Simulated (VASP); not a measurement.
# SnO in VASP: further runs

The runs below take SnO through single point, with PBE+D3(BJ).

Program: VASP 6.6.1. These are calculated values, not measurements. Logs are shortened: lines on timing, memory, paths and dates and some standing lists are left out, and cuts for length are marked.

## (1) The cell of the first run

The cell holds a slab with vacuum, 8 atoms: a = 4.723 Å, b = 4.723 Å, c = 18.955 Å, α = 90.00°, β = 90.00°, γ = 90.00°.

## (2) Single point, PBE+D3(BJ)

INCAR reads:

```
PREC = Accurate
ENCUT = 520
EDIFF = 1E-6
ISMEAR = 0
SIGMA = 0.05
LREAL = F
LASPH = T
NELM = 120
ALGO = Normal
ISIF = 2
LWAVE = F
LCHARG = T
LDIPOL = T
IDIPOL = 3
DIPOL = 0.5 0.5 0.347
GGA = PE
IVDW = 12
LELF = T
LVHAR = T
LVACPOTAV = T
NBANDS = 50
GGA_COMPAT = F
NELMDL = -8
```

KPOINTS reads:

```
Automatic mesh
0
Gamma
  7 7 1
  0.5 0.5 0
```

POSCAR reads:

```
SnO
1.0
    4.7229739065      0.0000000000      0.0000000000
    0.0000000000      4.7229739065      0.0000000000
    0.0000000000      0.0000000000     18.9549595377
Sn O
4 4
Direct
    0.0000000000      0.0000000000      0.2565945802
    0.5000000000      0.5000000000      0.2565945802
   -0.5000000000      0.6000000000      0.4374169007
    0.0000000000      1.1000000000      0.4374169007
    0.0000000000      0.5000000000      0.2757842747
    0.5000000000      0.0000000000      0.2374048856
   -0.5000000000      1.1000000000      0.4566065953
    0.0000000000      0.6000000000      0.4182272061
```

Potentials or basis: VASP PAW PBE potentials, release 64 (Sn_d, O).

Run with:

```sh
$ cat potpaw_PBE.64/Sn_d/POTCAR potpaw_PBE.64/O/POTCAR > POTCAR
$ mpirun -np 1 vasp_std > vasp.out
```

OUTCAR:

```text
PREC = Accurate
   ENCUT = 520
   EDIFF = 1E-6
   ISMEAR = 0
   LREAL = F
   LASPH = T
   NELM = 120
   ISIF = 2
   GGA = PE
   IVDW = 12
   NELMDL = -8
 IVDW          = 12

 ion  position               nearest neighbor table
   1  0.000  0.000  0.257-   5 2.39   5 2.39   6 2.39   6 2.39   2 3.34   2 3.34   2 3.34   2 3.34
                             4 3.46
   2  0.500  0.500  0.257-   5 2.39   5 2.39   6 2.39   6 2.39   1 3.34   1 3.34   1 3.34   1 3.34
                             3 3.46
   3  0.500  0.600  0.437-   7 2.39   8 2.39   7 2.39   8 2.39   4 3.34   4 3.34   4 3.34   4 3.34
                             2 3.46
   4  0.000  0.100  0.437-   7 2.39   8 2.39   8 2.39   7 2.39   3 3.34   3 3.34   3 3.34   3 3.34
                             1 3.46
   5  0.000  0.500  0.276-   1 2.39   2 2.39   1 2.39   2 2.39
   6  0.500  0.000  0.237-   1 2.39   2 2.39   2 2.39   1 2.39
   7  0.500  0.100  0.457-   3 2.39   4 2.39   3 2.39   4 2.39
   8  0.000  0.600  0.418-   3 2.39   4 2.39   4 2.39   3 2.39

  LATTYP: Found a simple tetragonal cell.
 ALAT       =     4.7229739065
 C/A-ratio  =     4.0133525852

  Lattice vectors:

 A1 = (   4.7229739065,   0.0000000000,   0.0000000000)
 A2 = (   0.0000000000,   4.7229739065,   0.0000000000)
 A3 = (   0.0000000000,   0.0000000000,  18.9549595377)

Analysis of symmetry for initial positions (statically):
=====================================================================
 Subroutine PRICEL returns:
 Original cell was already a primitive cell.

 Routine SETGRP: Setting up the symmetry group for a
 simple tetragonal supercell.

 Subroutine GETGRP returns: Found  4 space group operations
 (whereof  2 operations were pure point group operations)
 out of a pool of 16 trial point group operations.

The static configuration has the point symmetry C_1h.
 The point group associated with its full space group is C_2h.

Analysis of symmetry for dynamics (positions and initial velocities):
=====================================================================
 Subroutine PRICEL returns:
 Original cell was already a primitive cell.

 Routine SETGRP: Setting up the symmetry group for a
 simple tetragonal supercell.

 Subroutine GETGRP returns: Found  4 space group operations
 (whereof  2 operations were pure point group operations)
 out of a pool of 16 trial point group operations.

The dynamic configuration has the point symmetry C_1h.
 The point group associated with its full space group is C_2h.

 Subroutine INISYM returns: Found  4 space group operations
 (whereof  2 operations are pure point group operations),
 and found     1 'primitive' translations

----------------------------------------------------------------------------------------

                                     Primitive cell

  volume of cell :     422.8185

  direct lattice vectors                    reciprocal lattice vectors
     4.722973907  0.000000000  0.000000000     0.211731002  0.000000000  0.000000000
     0.000000000  4.722973907  0.000000000     0.000000000  0.211731002  0.000000000
     0.000000000  0.000000000 18.954959538     0.000000000  0.000000000  0.052756641

  length of vectors
     4.722973907  4.722973907 18.954959538     0.211731002  0.211731002  0.052756641

  position of ions in fractional coordinates (direct lattice)
     0.000000000  0.000000000  0.256594580
     0.500000000  0.500000000  0.256594580
     0.500000000  0.600000000  0.437416901
     0.000000000  0.100000000  0.437416901
     0.000000000  0.500000000  0.275784275
     0.500000000  0.000000000  0.237404886
     0.500000000  0.100000000  0.456606595
     0.000000000  0.600000000  0.418227206

  ion indices of the primitive-cell ions
   primitive index   ion index
                 1           1
                 2           2
                 3           3
                 4           4
                 5           5
                 6           6
                 7           7
                 8           8

----------------------------------------------------------------------------------------

 KPOINTS: Automatic mesh

Automatic generation of k-mesh.
 Grid dimensions read from file:
 generate k-points for:    7    7    1

 Generating k-lattice:

  Cartesian coordinates                     Fractional coordinates (reciprocal lattice)
     0.030247286  0.000000000  0.000000000     0.142857143  0.000000000  0.000000000
     0.000000000  0.030247286  0.000000000     0.000000000  0.142857143  0.000000000
     0.000000000  0.000000000  0.052756641     0.000000000  0.000000000  1.000000000

  Length of vectors
     0.030247286  0.030247286  0.052756641

  Shift w.r.t. Gamma in fractional coordinates (k-lattice)
     0.500000000  0.500000000  0.000000000

 Subroutine IBZKPT returns following result:
 ===========================================

 Found     16 irreducible k-points:

 Following reciprocal coordinates:
            Coordinates               Weight
  0.071429  0.071429  0.000000      4.000000
  0.214286  0.071429  0.000000      4.000000
 -0.071429  0.214286  0.000000      4.000000
  0.357143  0.071429  0.000000      4.000000
 -0.071429  0.357143  0.000000      4.000000
  0.500000  0.071429  0.000000      2.000000
[... 8 lines left out ...]
 -0.357143  0.500000  0.000000      2.000000
  0.500000  0.500000  0.000000      1.000000
   k-points           NKPTS =     16   k-points in BZ     NKDIM =     16   number of bands    NBANDS=     50
   number of dos      NEDOS =    301   number of ions     NIONS =      8
   total plane-waves  NPLWV = 186624
   dimension x,y,z NGX =    36 NGY =   36 NGZ =  144
   dimension x,y,z NGXF=    72 NGYF=   72 NGZF=  288
   ions per type =               4   4
   NGX,Y,Z   is equivalent  to a cutoff of  12.67, 12.67, 12.63 a.u.
   NGXF,Y,Z  is equivalent  to a cutoff of  25.34, 25.34, 25.26 a.u.
 SYSTEM =  unknown system
   PREC   = accura    normal or accurate (medium, high low for compatibility)
   ISTART =      0    job   : 0-new  1-cont  2-samecut
   ICHARG =      2    charge: 1-file 2-atom 10-const
   ISPIN  =      1    spin polarized calculation?
   LNONCOLLINEAR =      F non collinear calculations
   LSORBIT =      F    spin-orbit coupling
   LASPH  =      T    aspherical Exc in radial PAW
   ENCUT  =  520.0 eV  38.22 Ry    6.18 a.u.   8.78  8.78 35.24*2*pi/ulx,y,z
   NELM   =    120;   NELMIN=  2; NELMDL= -8     # of ELM steps
   EDIFF  = 0.1E-05   stopping-criterion for ELM
   LREAL  =      F    real-space projection
   EDIFFG = 0.1E-04   stopping-criterion for IOM
   NSW    =      0    number of steps for IOM
   IBRION =     -1    ionic relax: 0-MD 1-quasi-New 2-CG
   NFREE  =      0    steps in history (QN), initial steepest desc. (CG)
   ISIF   =      2    stress and relaxation
   ISYM   =      2    0-nonsym 1-usesym 2-fastsym
   POTIM  = 0.5000    time-step for ionic-motion
   TEBEG  =    0.0;   TEEND  =   0.0 temperature during run
   PSTRESS=    0.0 pullay stress
   NELECT =      80.0000    total number of electrons
   NUPDOWN=      -1.0000    fix difference up-down
   EMIN   =  10.00;   EMAX   =-10.00  energy-range for DOS
   EFERMI =   0.00;   METHOD = LEGACY
   ISMEAR =     0;   SIGMA  =   0.05  broadening in eV -4-tet -1-fermi 0-gaus
   EFERMI_NEDOS =   21; number of points for ismear=-14 and -15
   IALGO  =     38    algorithm
   IMIX   =      4    mixing-type and parameters
     AMIX     =   0.40;   BMIX     =  1.00
     AMIX_MAG =   1.60;   BMIX_MAG =  1.00
  volume/ion in A,a.u.               =      52.85       356.66
  Fermi-wavevector in a.u.,A,eV,Ry     =   0.939839  1.776038 12.017993  0.883298
  Thomas-Fermi vector in A             =   2.067191
   LORBIT       =      0    0 simple, 1 ext, 2 COOP (PROOUT), +10 PAW based schemes
   GGA     = PE    functional components
   LHFCALC =     F    Hartree Fock is set to
   AEXX    =    0.0000 exact exchange contribution
   IVDW    =    12    specifies the selected vdW correction
   LEPSILON=     F    determine dielectric tensor
   LRPA    =     F    only Hartree local field effects (RPA)
 non-spin polarized calculation
 Gauss-broadening in eV      SIGMA  =   0.05
  energy-cutoff  :      520.00
  volume of cell :      422.82
 maximum number of plane-waves:     11422
   NGX = 17   NGY = 17   NGZ = 71

 dipolmoment           0.000000      0.000000      0.000722 electrons x Angstroem

 number of electron      79.9999981 magnetization

 dipolmoment           0.000000      0.000000     -0.000003 electrons x Angstroem

 Free energy of the ion-electron system (eV)
  ---------------------------------------------------
  ext. energy  EPLUGINS =         0.00000000
  ---------------------------------------------------
  free energy    TOTEN  =       -39.94731965 eV

  energy without entropy =      -39.94044112  energy(sigma->0) =      -39.94388039

 E-fermi :  -0.1987     XC(G=0):  -4.1745

 val. band max:       -0.2022678262   @ k =   0.5000   0.2143   0.0000
 cond. band min:      -0.1694135229   @ k =   0.5000   0.3571   0.0000
 fundamental gap:      0.0328543033
 Fermi energy:        -0.1987092395

 k-point     1 :       0.0714    0.0714    0.0000
  band No.  band energies     occupation
      1     -22.0619      2.00000
      2     -22.0508      2.00000
      3     -22.0161      2.00000
      4     -21.9762      2.00000
      5     -21.8856      2.00000
      6     -21.8832      2.00000
[... 42 lines left out ...]
     49       4.4407      0.00000
     50       4.7861      0.00000

 k-point     2 :       0.2143    0.0714    0.0000
  band No.  band energies     occupation
      1     -22.0190      2.00000
      2     -22.0053      2.00000
      3     -21.9897      2.00000
      4     -21.9525      2.00000
      5     -21.8664      2.00000
      6     -21.8641      2.00000
[... 42 lines left out ...]
     49       4.4479      0.00000
     50       4.5554      0.00000

 k-point     3 :      -0.0714    0.2143    0.0000
  band No.  band energies     occupation
      1     -22.0196      2.00000
      2     -22.0052      2.00000
      3     -21.9897      2.00000
      4     -21.9520      2.00000
      5     -21.8662      2.00000
      6     -21.8641      2.00000
[... 42 lines left out ...]
     49       4.4250      0.00000
     50       4.5671      0.00000

 k-point     4 :       0.3571    0.0714    0.0000
  band No.  band energies     occupation
      1     -21.9697      2.00000
      2     -21.9394      2.00000
      3     -21.9367      2.00000
      4     -21.9129      2.00000
      5     -21.8729      2.00000
      6     -21.8613      2.00000
[... 575 lines left out ...]
 k-point    15 :      -0.3571    0.5000    0.0000
  band No.  band energies     occupation
      1     -21.9334      2.00000
      2     -21.9252      2.00000
      3     -21.8972      2.00000
      4     -21.8925      2.00000
      5     -21.8779      2.00000
      6     -21.8709      2.00000
[... 42 lines left out ...]
     49       5.2854      0.00000
     50       5.3779      0.00000

 k-point    16 :       0.5000    0.5000    0.0000
  band No.  band energies     occupation
      1     -21.9331      2.00000
      2     -21.9273      2.00000
      3     -21.8980      2.00000
      4     -21.8961      2.00000
      5     -21.8819      2.00000
      6     -21.8733      2.00000
[... 42 lines left out ...]
     49       5.5816      0.00000
     50       5.7004      0.00000

------------------------ aborting loop because EDIFF is reached ----------------------------------------

 Edisp (eV)   -1.19067

 E8    (eV) :    -0.5385

  FORCE on cell =-STRESS in cart. coord.  units (eV):
  Direction    XX          YY          ZZ          XY          YZ          ZX
  --------------------------------------------------------------------------------------
  -------------------------------------------------------------------------------------
  Total      -2.69744    -2.84887    -0.51611     0.00000     0.32588     0.00000
  in kB     -10.22137   -10.79518    -1.95570     0.00000     1.23487     0.00000
  external pressure =       -7.66 kB  Pullay stress =        0.00 kB

 VOLUME and BASIS-vectors are now :
 -----------------------------------------------------------------------------
  energy-cutoff  :      520.00
  volume of cell :      422.82
      direct lattice vectors                 reciprocal lattice vectors
     4.722973907  0.000000000  0.000000000     0.211731002  0.000000000  0.000000000
     0.000000000  4.722973907  0.000000000     0.000000000  0.211731002  0.000000000
     0.000000000  0.000000000 18.954959538     0.000000000  0.000000000  0.052756641

 POSITION                                       TOTAL-FORCE (eV/Angst)
 -----------------------------------------------------------------------------------
      0.00000      0.00000      4.86374         0.000000      0.016536      0.419475
      2.36149      2.36149      4.86374         0.000000      0.045319      0.498867
      2.36149      2.83378      8.29122         0.000000     -0.045319     -0.498867
      0.00000      0.47230      8.29122         0.000000     -0.016536     -0.419475
      0.00000      2.36149      5.22748         0.000000     -0.268877     -1.239113
      2.36149      0.00000      4.50000         0.000000      0.044808      0.136875
      2.36149      0.47230      8.65496         0.000000     -0.044808     -0.136875
      0.00000      2.83378      7.92748         0.000000      0.268877      1.239113
 -----------------------------------------------------------------------------------
    total drift:                                0.000000     -0.000182      0.000245

  FREE ENERGIE OF THE ION-ELECTRON SYSTEM (eV)
  ---------------------------------------------------
  free  energy   TOTEN  =       -41.1379864022 eV

  energy  without entropy=      -41.1311078663  energy(sigma->0) =      -41.13454713

 vacuum level on the upper side and lower side of the slab         3.557         3.557
```

Wall time 15 min (1 thread of Oxide Virtual Turin-like, shared host); peak memory 0.53 GiB.

Results:

```yaml
Free_energy: -41.1380 eV
Largest_force: 1.268 eV/Å
Band_gap_on_the_k_mesh: zero (bands 40 and 41 overlap by 0.58 eV)
Dispersion_energy_per_atom: -0.149 eV
```

Forces on the atoms (eV/Å):
```
Sn   0.000  0.017  0.419
Sn   0.000  0.045  0.499
Sn   0.000 -0.045 -0.499
Sn   0.000 -0.017 -0.419
O    0.000 -0.269 -1.239
O    0.000  0.045  0.137
O    0.000 -0.045 -0.137
O    0.000  0.269  1.239
```

Caveat: spin-orbit coupling is left out, which moves the levels of the heavy elements.

## (3) Single point, PBE+D3(BJ) (layers slid over each other)

INCAR reads:

```
ALGO = Normal ; DIPOL = 0.5 0.5 0.347
EDIFF = 1E-6 ; ENCUT = 520
GGA = PE ; GGA_COMPAT = F
IDIPOL = 3 ; ISIF = 2
ISMEAR = 0 ; IVDW = 12
LASPH = T ; LCHARG = F
LDIPOL = T ; LREAL = F
LWAVE = F ; NBANDS = 50
NELM = 120 ; NELMDL = -8
PREC = Accurate ; SIGMA = 0.05
```

KPOINTS reads:

```
k-points
0
Gamma
  7 7 1
```

POSCAR reads:

```
SnO
1.0
    4.7229739065      0.0000000000      0.0000000000
    0.0000000000      4.7229739065      0.0000000000
    0.0000000000      0.0000000000     18.9549595377
Sn O
4 4
Direct
    0.0000000000      0.0000000000      0.2565945802
    0.5000000000      0.5000000000      0.2565945802
   -0.5000000000      0.9000000000      0.4374169007
    0.0000000000      1.4000000000      0.4374169007
    0.0000000000      0.5000000000      0.2757842747
    0.5000000000      0.0000000000      0.2374048856
   -0.5000000000      1.4000000000      0.4566065953
    0.0000000000      0.9000000000      0.4182272061
```

Potentials or basis: VASP PAW PBE potentials, release 64 (Sn_d, O).

Run with:

```sh
$ cat potpaw_PBE.64/Sn_d/POTCAR potpaw_PBE.64/O/POTCAR > POTCAR
$ mpirun -np 1 vasp_std > vasp.out
```

OUTCAR:

```text
EDIFF = 1E-6
   ENCUT = 520
   GGA = PE
   ISIF = 2
   ISMEAR = 0
   IVDW = 12
   LASPH = T
   LREAL = F
   NELM = 120
   NELMDL = -8
   PREC = Accurate
 IVDW          = 12

 ion  position               nearest neighbor table
   1  0.000  0.000  0.257-   5 2.39   5 2.39   6 2.39   6 2.39   2 3.34   2 3.34   2 3.34   2 3.34

   2  0.500  0.500  0.257-   5 2.39   5 2.39   6 2.39   6 2.39   1 3.34   1 3.34   1 3.34   1 3.34

   3  0.500  0.900  0.437-   7 2.39   8 2.39   7 2.39   8 2.39   4 3.34   4 3.34   4 3.34   4 3.34

   4  0.000  0.400  0.437-   7 2.39   8 2.39   8 2.39   7 2.39   3 3.34   3 3.34   3 3.34   3 3.34

   5  0.000  0.500  0.276-   1 2.39   2 2.39   1 2.39   2 2.39
[... 1066 lines left out ...]
  external pressure =       -1.13 kB  Pullay stress =        0.00 kB

 VOLUME and BASIS-vectors are now :
 -----------------------------------------------------------------------------
  energy-cutoff  :      520.00
  volume of cell :      422.82
      direct lattice vectors                 reciprocal lattice vectors
     4.722973907  0.000000000  0.000000000     0.211731002  0.000000000  0.000000000
     0.000000000  4.722973907  0.000000000     0.000000000  0.211731002  0.000000000
     0.000000000  0.000000000 18.954959538     0.000000000  0.000000000  0.052756641

 POSITION                                       TOTAL-FORCE (eV/Angst)
 -----------------------------------------------------------------------------------
      0.00000      0.00000      4.86374         0.000000     -0.101967      0.223068
      2.36149      2.36149      4.86374         0.000000      0.047496      0.202127
      2.36149      4.25068      8.29122         0.000000     -0.047496     -0.202127
      0.00000      1.88919      8.29122         0.000000      0.101967     -0.223068
      0.00000      2.36149      5.22748         0.000000     -0.236659      0.152658
      2.36149      0.00000      4.50000         0.000000      0.092301      0.119473
      2.36149      1.88919      8.65496         0.000000     -0.092301     -0.119473
      0.00000      4.25068      7.92748         0.000000      0.236659     -0.152658
 -----------------------------------------------------------------------------------
    total drift:                                0.000000      0.000178      0.000265

  FREE ENERGIE OF THE ION-ELECTRON SYSTEM (eV)
  ---------------------------------------------------
  free  energy   TOTEN  =       -41.4851176352 eV

  energy  without entropy=      -41.4834430478  energy(sigma->0) =      -41.48428034

 vacuum level on the upper side and lower side of the slab         3.473         3.472
```

stdout:

```text
POSCAR found type information on POSCAR SnO
 POSCAR found :  2 types and       8 ions
 scaLAPACK will be used
 LDA part: xc-table for (Slater+PW92), standard interpolation
 POSCAR, INCAR and KPOINTS ok, starting setup
 FFT: planning ... GRIDC
 FFT: planning ... GRID_SOFT
 FFT: planning ... GRID
 WAVECAR not read
 entering main loop
```

Wall time 14 min (1 thread of Oxide Virtual Turin-like, shared host); peak memory 0.53 GiB.

What came out:

```
Free energy                : -41.4851 eV
Largest force              : 0.282 eV/Å
Band gap on the k mesh     : 0.10 eV (least direct gap 0.15 eV)
Dispersion energy per atom : -0.149 eV
```

Forces on the atoms (eV/Å):
```
Sn   0.000 -0.102  0.223
Sn   0.000  0.047  0.202
Sn   0.000 -0.047 -0.202
Sn   0.000  0.102 -0.223
O    0.000 -0.237  0.153
O    0.000  0.092  0.119
O    0.000 -0.092 -0.119
O    0.000  0.237 -0.153
```

Caveat: the cell differs from its parent crystal (layers slid over each other); semilocal functionals underestimate gaps, and a narrow one can read as zero; spin-orbit coupling is left out, which moves the levels of the heavy elements.

The gap in the log of VASP goes by the Fermi energy; the results here count the filled bands.